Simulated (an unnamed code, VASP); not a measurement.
Two plane-wave programs on RbGa3Te2

```
Rb Ga Te
1.0
     6.59568    0.00000    0.00000
    -3.29784    5.71203    0.00000
     0.00000    0.00000    3.94261
Rb Ga Te
1 3 2
Direct
  0.00000 0.00000 0.00000
  0.50000 0.00000 0.50000
  0.00000 0.50000 0.50000
  0.50000 0.50000 0.50000
  0.66667 0.33333 0.00000
  0.33333 0.66667 0.00000
```

Change from the starting cell: species swapped into the HoCo3B2 type (P6/mmm, No. 191).

Alike in both runs: task relaxation of cell and atoms; functional PBE; k mesh 3 × 3 × 4; occupations gaussian, width 0.1 eV; no spin polarisation.

|  | VASP | unnamed code |
| --- | --- | --- |
| version | VASP 6.6.1 | unnamed code |
| potentials or method | VASP PAW PBE potentials, release 64 (Rb_sv, Ga_d, Te), cutoff 600 eV | scalar-relativistic, plane waves, PAW |
| valence electrons in the cell | 60 | 80 |

```csv
,VASP,unnamed code,unnamed code less VASP
"gap on the k mesh at the Fermi level, each at its own relaxed structure (eV)",none,none,-
relaxed volume (Å³/atom),31.12,31.72,+0.594
relaxed length of the cell vector where the two differ most in proportion (Å),6.557,6.665,+0.1079
```

A gap of «none» marks a metal or a gap that the smearing closes. VASP's potentials hold 60 valence electrons a cell and the unnamed code's 80, so a difference there can come from the potentials and not from the codes.

The k mesh is coarse, so the values compare programs but aren't converged. Spin-orbit coupling is off throughout. Noted on VASP's run: the volume moved by over 15 %.

Cost of the runs:

- unnamed code: 64 s of wall time on 1 thread of an Intel Xeon 6975P-C (Granite Rapids), started by `dft run input.yaml --threads 1 --pin off --max-ram 2560MiB --backend cpu --events-out ev --progress --plain --runs-dir out`.

Each time is that of a single run on a host shared with other jobs, which can slow it. The unnamed code's time covers its whole relaxation, of 14 steps. The unnamed code was a development build.
